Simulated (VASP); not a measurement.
# MnS (Fm-3m) in VASP: settings compared

MnS is run at these levels: PBEsol, PBEsol-based global hybrid with 25 % exact exchange, RPBE+D4; tasks: single point, relaxation of cell and atoms.

All numbers are computed with VASP 6.6.1; they aren't measurements. Logs are shortened: lines on timing, memory, paths and dates and some standing lists are left out, and cuts for length are marked.

## 1. The cell of the first run

Symmetry: Fm-3m, No. 225, cubic system. The conventional cell has a = 5.209 Å, b = 5.209 Å, c = 5.209 Å, α = 90.00°, β = 90.00°, γ = 90.00°. Mn (site symmetry m-3m) has 6 S at 2.60 Å within 3.4 Å. S (site symmetry m-3m) has 6 Mn at 2.60 Å within 3.4 Å.

## 2. Single point, PBEsol

Contents of INCAR:

```
SYSTEM = MnS
PREC = Accurate
ENCUT = 520
EDIFF = 1E-6
ISMEAR = -1
SIGMA = 0.05
LREAL = .FALSE.
LASPH = .TRUE.
NELM = 60
ALGO = Normal
ISIF = 2
LWAVE = .FALSE.
LCHARG = .FALSE.
GGA = PS
NBANDS = 16
```

Contents of KPOINTS:

```
Automatic mesh
0
G
  9 9 9
  0 0 0
```

Contents of POSCAR:

```
MnS
1.0
    0.0000000000      2.6045000000      2.6045000000
    2.6045000000      0.0000000000      2.6045000000
    2.6045000000      2.6045000000      0.0000000000
Mn S
1 1
Direct
    0.0000000000      0.0000000000      0.0000000000
    0.5000000000      0.5000000000      0.5000000000
```

Potentials or basis: VASP PAW PBE potentials, release 64 (Mn_pv, S).

Launch:

```
$ cat potpaw_PBE.64/Mn_pv/POTCAR potpaw_PBE.64/S/POTCAR > POTCAR
$ mpirun -np 1 vasp_std > vasp.out
```

OUTCAR:

```text
SYSTEM = MnS
   PREC = Accurate
   ENCUT = 520
   EDIFF = 1E-6
   ISMEAR = -1
   LREAL = .FALSE.
   LASPH = .TRUE.
   NELM = 60
   ISIF = 2
   GGA = PS

 ion  position               nearest neighbor table
   1  0.000  0.000  0.000-   2 2.60   2 2.60   2 2.60   2 2.60   2 2.60   2 2.60
   2  0.500  0.500  0.500-   1 2.60   1 2.60   1 2.60   1 2.60   1 2.60   1 2.60

  LATTYP: Found a face centered cubic cell.
 ALAT       =     5.2090000000

  Lattice vectors:

 A1 = (   0.0000000000,   2.6045000000,   2.6045000000)
 A2 = (   2.6045000000,   0.0000000000,   2.6045000000)
 A3 = (   2.6045000000,   2.6045000000,   0.0000000000)

Analysis of symmetry for initial positions (statically):
=====================================================================
 Subroutine PRICEL returns:
 Original cell was already a primitive cell.

 Routine SETGRP: Setting up the symmetry group for a
 face centered cubic supercell.

 Subroutine GETGRP returns: Found 48 space group operations
 (whereof 48 operations were pure point group operations)
 out of a pool of 48 trial point group operations.

The static configuration has the point symmetry O_h .

Analysis of symmetry for dynamics (positions and initial velocities):
=====================================================================
 Subroutine PRICEL returns:
 Original cell was already a primitive cell.

 Routine SETGRP: Setting up the symmetry group for a
 face centered cubic supercell.

 Subroutine GETGRP returns: Found 48 space group operations
 (whereof 48 operations were pure point group operations)
 out of a pool of 48 trial point group operations.

The dynamic configuration has the point symmetry O_h .

 Subroutine INISYM returns: Found 48 space group operations
 (whereof 48 operations are pure point group operations),
 and found     1 'primitive' translations

----------------------------------------------------------------------------------------

                                     Primitive cell

  volume of cell :      35.3348

  direct lattice vectors                    reciprocal lattice vectors
     0.000000000  2.604500000  2.604500000    -0.191975427  0.191975427  0.191975427
     2.604500000  0.000000000  2.604500000     0.191975427 -0.191975427  0.191975427
     2.604500000  2.604500000  0.000000000     0.191975427  0.191975427 -0.191975427

  length of vectors
     3.683319223  3.683319223  3.683319223     0.332511194  0.332511194  0.332511194

  position of ions in fractional coordinates (direct lattice)
     0.000000000  0.000000000  0.000000000
     0.500000000  0.500000000  0.500000000

  ion indices of the primitive-cell ions
   primitive index   ion index
                 1           1
                 2           2

----------------------------------------------------------------------------------------

 KPOINTS: Automatic mesh

Automatic generation of k-mesh.
 Grid dimensions read from file:
 generate k-points for:    9    9    9

 Generating k-lattice:

  Cartesian coordinates                     Fractional coordinates (reciprocal lattice)
    -0.021330603  0.021330603  0.021330603     0.111111111  0.000000000  0.000000000
     0.021330603 -0.021330603  0.021330603     0.000000000  0.111111111  0.000000000
     0.021330603  0.021330603 -0.021330603     0.000000000  0.000000000  0.111111111

  Length of vectors
     0.036945688  0.036945688  0.036945688

  Shift w.r.t. Gamma in fractional coordinates (k-lattice)
     0.000000000  0.000000000  0.000000000

 Subroutine IBZKPT returns following result:
 ===========================================

 Found     35 irreducible k-points:

 Following reciprocal coordinates:
            Coordinates               Weight
  0.000000  0.000000  0.000000      1.000000
  0.111111  0.000000  0.000000      8.000000
  0.222222  0.000000  0.000000      8.000000
  0.333333  0.000000  0.000000      8.000000
  0.444444  0.000000  0.000000      8.000000
  0.111111  0.111111  0.000000      6.000000
[... 16 lines left out ...]
 -0.333333  0.333333  0.000000     12.000000
  0.444444  0.444444  0.000000      6.000000
 [... further k-points ...]
   k-points           NKPTS =     35   k-points in BZ     NKDIM =     35   number of bands    NBANDS=     16
   number of dos      NEDOS =    301   number of ions     NIONS =      2
   total plane-waves  NPLWV =  21952
   dimension x,y,z NGX =    28 NGY =   28 NGZ =   28
   dimension x,y,z NGXF=    56 NGYF=   56 NGZF=   56
   ions per type =               1   1
   NGX,Y,Z   is equivalent  to a cutoff of  12.64, 12.64, 12.64 a.u.
   NGXF,Y,Z  is equivalent  to a cutoff of  25.28, 25.28, 25.28 a.u.
 SYSTEM =  MnS
   PREC   = accura    normal or accurate (medium, high low for compatibility)
   ISTART =      0    job   : 0-new  1-cont  2-samecut
   ICHARG =      2    charge: 1-file 2-atom 10-const
   ISPIN  =      1    spin polarized calculation?
   LNONCOLLINEAR =      F non collinear calculations
   LSORBIT =      F    spin-orbit coupling
   LASPH  =      T    aspherical Exc in radial PAW
   ENCUT  =  520.0 eV  38.22 Ry    6.18 a.u.   6.85  6.85  6.85*2*pi/ulx,y,z
   NELM   =     60;   NELMIN=  2; NELMDL= -5     # of ELM steps
   EDIFF  = 0.1E-05   stopping-criterion for ELM
   LREAL  =      F    real-space projection
   EDIFFG = 0.1E-04   stopping-criterion for IOM
   NSW    =      0    number of steps for IOM
   IBRION =     -1    ionic relax: 0-MD 1-quasi-New 2-CG
   NFREE  =      0    steps in history (QN), initial steepest desc. (CG)
   ISIF   =      2    stress and relaxation
   ISYM   =      2    0-nonsym 1-usesym 2-fastsym
   POTIM  = 0.5000    time-step for ionic-motion
   TEBEG  =    0.0;   TEEND  =   0.0 temperature during run
   PSTRESS=    0.0 pullay stress
   NELECT =      19.0000    total number of electrons
   NUPDOWN=      -1.0000    fix difference up-down
   EMIN   =  10.00;   EMAX   =-10.00  energy-range for DOS
   EFERMI =   0.00;   METHOD = LEGACY
   ISMEAR =    -1;   SIGMA  =   0.05  broadening in eV -4-tet -1-fermi 0-gaus
   EFERMI_NEDOS =   21; number of points for ismear=-14 and -15
   IALGO  =     38    algorithm
   IMIX   =      4    mixing-type and parameters
     AMIX     =   0.40;   BMIX     =  1.00
     AMIX_MAG =   1.60;   BMIX_MAG =  1.00
  volume/ion in A,a.u.               =      17.67       119.23
  Fermi-wavevector in a.u.,A,eV,Ry     =   1.331246  2.515690 24.112464  1.772216
  Thomas-Fermi vector in A             =   2.460272
   LORBIT       =      0    0 simple, 1 ext, 2 COOP (PROOUT), +10 PAW based schemes
   GGA     = PS    functional components
   LHFCALC =     F    Hartree Fock is set to
   AEXX    =    0.0000 exact exchange contribution
   IVDW    =     0    specifies the selected vdW correction
   LEPSILON=     F    determine dielectric tensor
   LRPA    =     F    only Hartree local field effects (RPA)
 non-spin polarized calculation
  energy-cutoff  :      520.00
  volume of cell :       35.33
 maximum number of plane-waves:       963
   NGX = 13   NGY = 13   NGZ = 13

 number of electron      18.9999987 magnetization

 Free energy of the ion-electron system (eV)
  ---------------------------------------------------
  ext. energy  EPLUGINS =         0.00000000
  ---------------------------------------------------
  free energy    TOTEN  =       -12.76683879 eV

  energy without entropy =      -12.68518792  energy(sigma->0) =      -12.72601335

 E-fermi :   5.9347     XC(G=0): -10.9044

 val. band max:        5.9325086170   @ k =   0.3333   0.2222   0.1111
 cond. band min:       5.9514046324   @ k =   0.2222   0.2222   0.0000
 fundamental gap:      0.0188960154
 Fermi energy:         5.9347467331

 k-point     1 :       0.0000    0.0000    0.0000
  band No.  band energies     occupation
      1     -41.7257      2.00000
      2     -41.7257      2.00000
      3     -41.7257      2.00000
      4      -8.3299      2.00000
      5       4.3105      2.00000
      6       4.3105      2.00000
[... 8 lines left out ...]
     15      15.4284      0.00000
     16      15.4284      0.00000

 k-point     2 :       0.1111    0.0000    0.0000
  band No.  band energies     occupation
      1     -41.7268      2.00000
      2     -41.7258      2.00000
      3     -41.7258      2.00000
      4      -8.2127      2.00000
      5       3.3538      2.00000
      6       3.7525      2.00000
[... 8 lines left out ...]
     15      15.3330      0.00000
     16      15.3330      0.00000

 k-point     3 :       0.2222    0.0000    0.0000
  band No.  band energies     occupation
      1     -41.7297      2.00000
      2     -41.7262      2.00000
      3     -41.7262      2.00000
      4      -7.8897      2.00000
      5       1.8407      2.00000
      6       3.0801      2.00000
[... 8 lines left out ...]
     15      14.3752      0.00000
     16      14.3752      0.00000

 k-point     4 :       0.3333    0.0000    0.0000
  band No.  band energies     occupation
      1     -41.7329      2.00000
      2     -41.7267      2.00000
      3     -41.7267      2.00000
      4      -7.4613      2.00000
      5       0.4988      2.00000
      6       2.5927      2.00000
[... 8 lines left out ...]
     15      13.1037      0.00000
     16      14.2366      0.00000
[... 324 lines left out ...]
 k-point    22 :      -0.4444    0.3333    0.0000
  band No.  band energies     occupation
      1     -41.7334      2.00000
      2     -41.7306      2.00000
      3     -41.7287      2.00000
      4      -6.9210      2.00000
      5       0.6632      2.00000
      6       1.5195      2.00000
[... 8 lines left out ...]
     15      14.8577      0.00000
     16      15.8526      0.00000

 k-point    23 :      -0.3333    0.3333    0.0000
  band No.  band energies     occupation
      1     -41.7322      2.00000
      2     -41.7320      2.00000
      3     -41.7281      2.00000
      4      -6.9127      2.00000
      5       0.6829      2.00000
      6       1.1510      2.00000
[... 8 lines left out ...]
     15      14.1617      0.00000
     16      14.6777      0.00000

 k-point    24 :       0.4444    0.4444    0.0000
  band No.  band energies     occupation
      1     -41.7342      2.00000
      2     -41.7293      2.00000
      3     -41.7293      2.00000
      4      -6.9861      2.00000
      5       0.5071      2.00000
      6       2.8366      2.00000
[... 8 lines left out ...]
     15      16.2964      0.00000
     16      18.1867      0.00000

 [... further k-points ...]
[... 5 lines left out ...]
  --------------------------------------------------------------------------------------
  -------------------------------------------------------------------------------------
  Total       -6.0850029     -6.0850029     -6.0850029     -0.0000000     -0.0000000     -0.0000000
  in kB     -275.9105413   -275.9105413   -275.9105413     -0.0000000     -0.0000000     -0.0000000
  external PRESSURE =    -275.9105413 kB  Pullay stress =       0.0000000 kB

 VOLUME and BASIS-vectors are now :
 -----------------------------------------------------------------------------
  energy-cutoff  :      520.00
  volume of cell :       35.33
      direct lattice vectors                 reciprocal lattice vectors
     0.000000000  2.604500000  2.604500000    -0.191975427  0.191975427  0.191975427
     2.604500000  0.000000000  2.604500000     0.191975427 -0.191975427  0.191975427
     2.604500000  2.604500000  0.000000000     0.191975427  0.191975427 -0.191975427

 POSITION                                       TOTAL-FORCE (eV/Angst)
 -----------------------------------------------------------------------------------
      0.00000      0.00000      0.00000         0.000000      0.000000      0.000000
      2.60450      2.60450      2.60450         0.000000     -0.000000     -0.000000
 -----------------------------------------------------------------------------------
    total drift:                               -0.000000      0.000000      0.000000

  FREE ENERGIE OF THE ION-ELECTRON SYSTEM (eV)
  ---------------------------------------------------
  free  energy   TOTEN  =       -12.7668387860 eV

  energy  without entropy=      -12.6851879234  energy(sigma->0) =      -12.72601335
```

Run time: 9.3 s. Hardware: 1 thread of Intel Xeon 6975P-C (Granite Rapids), shared host; peak memory 0.15 GiB.

What came out:

```yaml
Free_energy: -12.7668 eV
Pressure: -27.6 GPa
Band_gap_on_the_k_mesh: zero (an odd number of electrons rules out a gap without spin polarisation)
```

Caveat: the cell stands under tension; the PAW data sets were made with another functional, which shifts forces and pressure a little; the run has no spin polarisation; semilocal functionals often make such compounds metallic where correlation or magnetic order opens a gap, which also shifts bond lengths. Spin polarisation is off, so any magnetic state and its effect on volume and gap are missing.

## 3. Relaxation of cell and atoms, PBEsol-based global hybrid with 25 % exact exchange, collinear spin, ferromagnetic start

POSCAR is that of step 2.

Contents of INCAR.step1:

```
SYSTEM = MnS
PREC     = Accurate       ! precision mode
ENCUT    = 600            ! plane-wave cutoff, eV
EDIFF    = 1E-5           ! SCF threshold, eV
ISMEAR   = -1             ! smearing method
SIGMA    = 0.05           ! smearing width, eV
LREAL    = .FALSE.        ! projectors in reciprocal space
LASPH    = .TRUE.         ! aspherical terms in the spheres
NELM     = 150            ! most SCF steps
ALGO     = Normal         ! electronic algorithm
LWAVE    = .TRUE.         ! write WAVECAR
LCHARG   = .FALSE.        ! write CHGCAR
ISPIN    = 2              ! spin polarisation
MAGMOM   = 4 0            ! initial moments
LORBIT   = 11             ! projections on sites
LMAXMIX  = 4              ! l up to which the mixer works
GGA      = PE             ! functional
NBANDS   = 20             ! bands
LUSENCCL = .FALSE.
```

Contents of INCAR.step2:

```
SYSTEM = MnS
PREC     = Accurate       ! precision mode
ENCUT    = 600            ! plane-wave cutoff, eV
EDIFF    = 1E-6           ! SCF threshold, eV
ISMEAR   = -1             ! smearing method
SIGMA    = 0.05           ! smearing width, eV
LREAL    = .FALSE.        ! projectors in reciprocal space
LASPH    = .TRUE.         ! aspherical terms in the spheres
NELM     = 150            ! most SCF steps
ALGO     = Normal         ! electronic algorithm
ISIF     = 3              ! what is computed and relaxed
LWAVE    = .FALSE.        ! write WAVECAR
LCHARG   = .FALSE.        ! write CHGCAR
ISPIN    = 2              ! spin polarisation
MAGMOM   = 4 0            ! initial moments
LORBIT   = 11             ! projections on sites
LMAXMIX  = 4              ! l up to which the mixer works
GGA      = PS             ! functional
LHFCALC  = .TRUE.         ! exact exchange
AEXX     = 0.25           ! exact-exchange fraction
PRECFOCK = Normal       
IBRION   = 2              ! ionic algorithm
NSW      = 60             ! ionic steps
EDIFFG   = -0.01          ! ionic threshold
ISTART   = 1            
LUSENCCL = .FALSE.
```

Contents of KPOINTS:

```
regular mesh
0
G
  5 5 5
  0 0 0
```

Potentials or basis: VASP PAW PBE potentials, release 64 (Mn_pv, S).

Launch:

```
$ cat potpaw_PBE.64/Mn_pv/POTCAR potpaw_PBE.64/S/POTCAR > POTCAR
$ cp INCAR.step1 INCAR
$ mpirun -np 1 vasp_std > vasp.out
$ cp INCAR.step2 INCAR
$ mpirun -np 1 vasp_std > vasp.out
```

It took 42 min on 1 × NVIDIA H100 80GB with 1 thread of AMD EPYC 7R13 (Zen 3), shared host; peak memory 1.3 GiB.

Results (log left out):

```
Free energy                                           : -22.6697 eV
Relaxed volume                                        : 17.49 Å³/atom
Relaxed cell                                          : a = 3.671 Å, b = 3.671 Å, c = 3.671 Å, α = 60.00°, β = 60.00°, γ = 60.00°
Space group after relaxing (to 0.1 Å)                 : Fm-3m (No. 225)
Energy gained by relaxing                             : 0.5 meV/atom
Ionic steps                                           : 3
Pressure after relaxing                               : 0.0 GPa
Band gap on the k mesh                                : 1.76 eV (least direct gap 4.05 eV)
Net moment                                            : 5.00 μB per cell
Site moments                                          : Mn +4.55; S +0.11 μB
Valence electrons inside the program's atomic spheres : Mn 11.28; S 3.78
```

Step by step:
```
step  energy change (eV)  largest force (eV/Å)  pressure (GPa)  volume (Å³)
   1              0.0000                0.0000           -0.83        35.33
   2             -0.0009                0.0000            0.33        34.87
   3             -0.0010                0.0000           -0.02        34.97
```

Final structure:
```cif
data_structure
_symmetry_space_group_name_H-M 'P 1'
_symmetry_Int_Tables_number 1
_cell_length_a 3.6707
_cell_length_b 3.6707
_cell_length_c 3.6707
_cell_angle_alpha 60.000
_cell_angle_beta 60.000
_cell_angle_gamma 60.000
_cell_volume 34.97
loop_
_atom_site_label
_atom_site_type_symbol
_atom_site_fract_x
_atom_site_fract_y
_atom_site_fract_z
_atom_site_occupancy
Mn1 Mn 0.00000 0.00000 0.00000 1
S1 S 0.50000 0.50000 0.50000 1
```

Levels at points of the mesh, in eV from the valence-band top:
Spin up:
```
           k point  band 10  band 11  band 12  band 13  band 14  band 15
(0.00, 0.00, 0.00)    -1.72    -1.72    -1.72     3.65    10.53    10.53
```
Spin down:
```tsv
k point	band 3	band 4	band 5	band 6	band 7	band 8	band 9	band 10	band 11	band 12
(0.00, 0.00, 0.00)	-48.12	-15.41	-1.29	-1.29	-1.29	3.32	3.32	3.32	3.38	3.38
```

Caveat: the PAW data sets were made with another functional, which shifts forces and pressure a little; an odd mesh through Γ misses points on the zone boundary, where band edges can lie; a cell with one magnetic atom can't hold antiferromagnetic order, which such compounds often take.

(Part 1 of 2 ends here.)
